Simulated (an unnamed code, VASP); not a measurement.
BaAuS: VASP beside the unnamed code

The input INCAR:

```
SYSTEM = BaAuS
PREC = Accurate
ENCUT = 500
EDIFF = 1E-7
ISMEAR = -1
SIGMA = 0.1
LREAL = .FALSE.
LASPH = .TRUE.
NELM = 120
ALGO = Normal
ISIF = 3
LWAVE = .FALSE.
LCHARG = .FALSE.
GGA = PE
IBRION = 2
NSW = 60
EDIFFG = -0.01
GGA_COMPAT = .FALSE.
NELMIN = 4
```

Contents of KPOINTS:

```
Automatic mesh
0
G
  4 4 3
  0 0 0
```

Contents of POSCAR:

```
BaAuS
1.0
    3.1420030000      3.9125520000      0.0000000000
    3.1420030000     -3.9125520000      0.0000000000
    0.0000000000      0.0000000000     -6.4993220000
Ba Au S
2 2 2
Direct
    0.3730000000      0.6270000000      0.7500000000
    0.6270000000      0.3730000000      0.2500000000
    0.0000000000      0.0000000000      0.0000000000
    0.0000000000      0.0000000000      0.5000000000
    0.7920000000      0.2080000000      0.7500000000
    0.2080000000      0.7920000000      0.2500000000
```

Input for the unnamed code:

```yaml
crystal:
  lattice:
    - [3.142003, 3.912552, 0.0]
    - [3.142003, -3.912552, 0.0]
    - [0.0, 0.0, -6.499322]
  atoms:
    - { symbol: Ba, position: [0.373, 0.627, 0.75] }
    - { symbol: Ba, position: [0.627, 0.373, 0.25] }
    - { symbol: Au, position: [0.0, 0.0, 0.0] }
    - { symbol: Au, position: [0.0, 0.0, 0.5] }
    - { symbol: S, position: [0.792, 0.208, 0.75] }
    - { symbol: S, position: [0.208, 0.792, 0.25] }
  symmetry: { tolerance: 0.0003 }
kpoints:
  mp_grid: { grid: [4, 4, 3], shift: [0, 0, 0] }
magnetization:
  spin_polarized: false
scf:
  occupations: { method: fermi_dirac }
hamiltonian:
  pseudopotentials: { kind: paw }
  xc: pbe
basis:
  ecutwfc: 420
output:
  forces: true
  stress: true
  eigenvalues: true
  write_density: true
  write_potential: true
  elf: true
  volumetric_format: npy
relax:
  max_steps: 40
  cell: {}
```

Alike in both runs: task relaxation of cell and atoms; functional PBE; k mesh 4 × 4 × 3; no spin polarisation.

|  | VASP | unnamed code |
| --- | --- | --- |
| version | VASP 6.6.1 | unnamed code |
| potentials or method | VASP PAW PBE potentials, release 64 (Ba_sv, Au, S), cutoff 500 eV | PAW plane waves |
| occupations | fermi-dirac, width 0.1 eV | fermi-dirac |
| valence electrons in the cell | 54 | 70 |

The unnamed code gave:

| Property | Result |
| --- | --- |
| gap on the k mesh at the Fermi level, each at its own relaxed structure (eV) | none |
| relaxed volume (Å³/atom) | 27.73 |
| relaxed length of the cell vector where the two differ most (Å) | 5.883 |

**Question.** Which values does VASP return?

**Answer.** gap on the k mesh at the Fermi level, each at its own relaxed structure (eV): none; relaxed volume (Å³/atom): 27.98; relaxed length of the cell vector where the two differ most (Å): 5.923.

A gap of «none» marks a metal or a gap that the smearing closes. VASP's potentials hold 54 valence electrons a cell and the unnamed code's 70, so a difference there can come from the potentials and not from the codes.

Neither program's run includes spin-orbit coupling.

How long it took:

- unnamed code: 180 s of wall time on 1 thread of an Arm Neoverse V1, started by `dft run input.yaml --threads 1 --pin off --max-ram 2560MiB --backend cpu --events-out ev --progress --plain --runs-dir out`.

Each time is that of a single run on a shared host, so it is rough. The unnamed code's time covers its whole relaxation, of 17 steps. The unnamed code was a development build. These times show the scale of the cost.
